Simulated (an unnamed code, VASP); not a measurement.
## One calculation of CdSe, two programs

INCAR

```
  PREC = Accurate
  ENCUT = 450
  EDIFF = 1E-7
  ISMEAR = 0
  SIGMA = 0.02
  LREAL = False
  LASPH = True
  NELM = 120
  ALGO = Normal
  ISIF = 2
  LWAVE = False
  LCHARG = False
  GGA = PS
  IBRION = 2
  NSW = 60
  EDIFFG = -0.002
  GGA_COMPAT = False
  NELMIN = 4
```

File KPOINTS:

```
Automatic mesh
0
Gamma
  8 8 8
```

POSCAR

```
CdSe
1.0
    0.0000000000      2.9498409621      3.1680124167
    2.9498409621      0.0000000000      3.1680124167
    2.9498409621      2.9498409621      0.0000000000
Cd Se
1 1
Direct
    0.0000000000      0.0000000000      0.0000000000
    0.2500000000      0.2500000000      0.2500000000
```

Input for the unnamed code:

```yaml
crystal:
  lattice:
    - [0.0, 2.949840961, 3.1680124166]
    - [2.949840961, 0.0, 3.1680124166]
    - [2.949840961, 2.949840961, 0.0]
  atoms:
    - { symbol: Cd, position: [0.0, 0.0, 0.0] }
    - { symbol: Se, position: [0.25, 0.25, 0.25] }
basis:
  ecutwfc: 420
kpoints:
  mp_grid: { grid: [8, 8, 8] }
hamiltonian:
  xc: pbesol
  pseudopotentials: { kind: paw, paw: { folder: soft_1 } }
scf:
  occupations: { method: gaussian, width: 0.02 }
output:
  forces: true
  stress: true
  eigenvalues: true
  write_density: true
  write_potential: true
  elf: true
  volumetric_format: npy
relax:
  adjacent_minimum: "off"
  f_tol: 0.002
  max_steps: 40
```

Change from the starting cell: strained cell.

Alike in both runs: task relaxation of the atoms; functional PBEsol; k mesh 8 × 8 × 8; occupations gaussian, width 0.02 eV; no spin polarisation.

|  | VASP | unnamed code |
| --- | --- | --- |
| version | VASP 6.6.1 | unnamed code |
| potentials or method | VASP PAW PBE potentials, release 64 (Cd, Se) | scalar-relativistic, plane waves, PAW |
| plane-wave cutoff (eV) | 450 | 420 |
| valence electrons in the cell | 18 | 36 |

|  | VASP | unnamed code | unnamed code less VASP |
| --- | --- | --- | --- |
| gap on the k mesh at the Fermi level, each at its own relaxed structure (eV) | 0.42 | 0.42 | -0.003 |

VASP's potentials were made for PBE, not for PBEsol, and the unnamed code warns of the same on its side. VASP's potentials hold 18 valence electrons a cell and the unnamed code's 36, so a difference there can come from the potentials and not from the codes. The unnamed code's warnings: stress scf threshold loose.

Noted on VASP's run: the relaxation stopped at its first step, so nothing moved.

Cost of the runs:

|  | unnamed code | VASP |
| --- | --- | --- |
| wall time | 3 s | not given |
| run on | 4 threads | 1 core |
| processor | Arm Neoverse V1 | virtual AMD Turin |
| launch command | `dft run input.yaml --threads 4 --pin off --max-ram 10240MiB --backend cpu --events-out ev --progress --plain --runs-dir out` | `mpirun -np 1 vasp_std > vasp.out` |

Each run was timed once on a host shared with other jobs, which can slow it. The unnamed code's time covers its whole relaxation. The unnamed code was a development build. These times show the scale of the cost.
